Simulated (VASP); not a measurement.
Crystal: MgSe.

```
CELL_PARAMETERS angstrom
0.00000 2.58195 2.58195
2.58195 0.00000 2.58195
2.58195 2.58195 0.00000
ATOMIC_POSITIONS crystal
Mg 0.00000 0.00000 0.00000
Se 0.50000 0.50000 0.50000
```

This cell differs from its parent crystal: strain -5.6%.

Base run:

```yaml
Program: VASP 6.6.1
Functional: r2SCAN
Potentials_or_basis: VASP PAW PBE potentials, release 64 (Mg, Se)
Cutoff: 660 eV
k_mesh: 8 × 8 × 8
Occupations: gaussian, width 0.01 eV
Spin: no spin polarisation
```

Its results: band gap on the k mesh 2.73 eV (least direct gap 4.82 eV); pressure 16.1 GPa.

The run is repeated on the same cell with these changes: functional from r2SCAN to PBE; cutoff from 660 eV to 600 eV; k mesh from 8 × 8 × 8 to 4 × 4 × 4. What comes out?

Band gap on the k mesh 2.03 eV (least direct gap 3.82 eV); pressure 18.2 GPa.

Several settings changed at once.

Caveats: some runs use coarse meshes; the cell stands under pressure (at least some runs); the PAW data sets were made with another functional, which shifts forces and pressure a little (at least some runs).

A k mesh can miss the band edges.

Wall time of the runs with 2 atoms in the input: PBE single point, 13 s; r2SCAN single point, 1.9 min. They ran on one MPI rank of Intel Xeon 8259CL. Launch command: `mpirun -np 1 vasp_std > vasp.out`. Each time covers all that its run computed. The hosts were shared, so the times are rough.
